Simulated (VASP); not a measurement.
Here is a VASP 6.6.1 calculation.

File INCAR:

```
SYSTEM = W
ALGO = Normal
EDIFF = 1E-7
EDIFFG = -0.005
ENCUT = 500
GGA_COMPAT = .False.
IBRION = 2
ISIF = 3
ISMEAR = 0
LASPH = .True.
LCHARG = .False.
LREAL = .False.
LWAVE = .False.
NELM = 120
NELMIN = 4
NSW = 70
PREC = Accurate
SIGMA = 0.1
```

KPOINTS

```
k-points
0
Gamma
  18 18 18
  0 0 0
```

POSCAR

```
W
1.0
    0.0000000000      2.0185031151      2.0185031151
    2.0185031151      0.0000000000      2.0185031151
    2.0185031151      2.0185031151      0.0000000000
W
1
Direct
    0.0000000000      0.0000000000      0.0000000000
```

Potentials or basis: VASP PAW LDA potentials, release 64 (W_sv).

The run is started by

```bash
$ cat potpaw_LDA.64/W_sv/POTCAR > POTCAR
$ mpirun -np 1 vasp_std > vasp.out
```

Q: Predict the relaxed volume.

A: 15.77 Å³/atom.

Q: Predict the relaxed cell.

A: a = 2.815 Å, b = 2.815 Å, c = 2.815 Å, α = 60.00°, β = 60.00°, γ = 60.00°.

Q: Estimate the space group after relaxing (to 0.1 Å).

A: Fm-3m (No. 225).

Final structure:
```
W
1.0
     0.00000    1.99019    1.99019
     1.99019    0.00000    1.99019
     1.99019    1.99019    0.00000
W
1
Direct
  0.00000 0.00000 0.00000
```

 Zero-point motion and thermal expansion aren't in these numbers.

Timing: the LDA cell relaxation behind this took 78 s (wall time) on one MPI rank of Intel Xeon 8481C. The host was shared, so the time is rough.
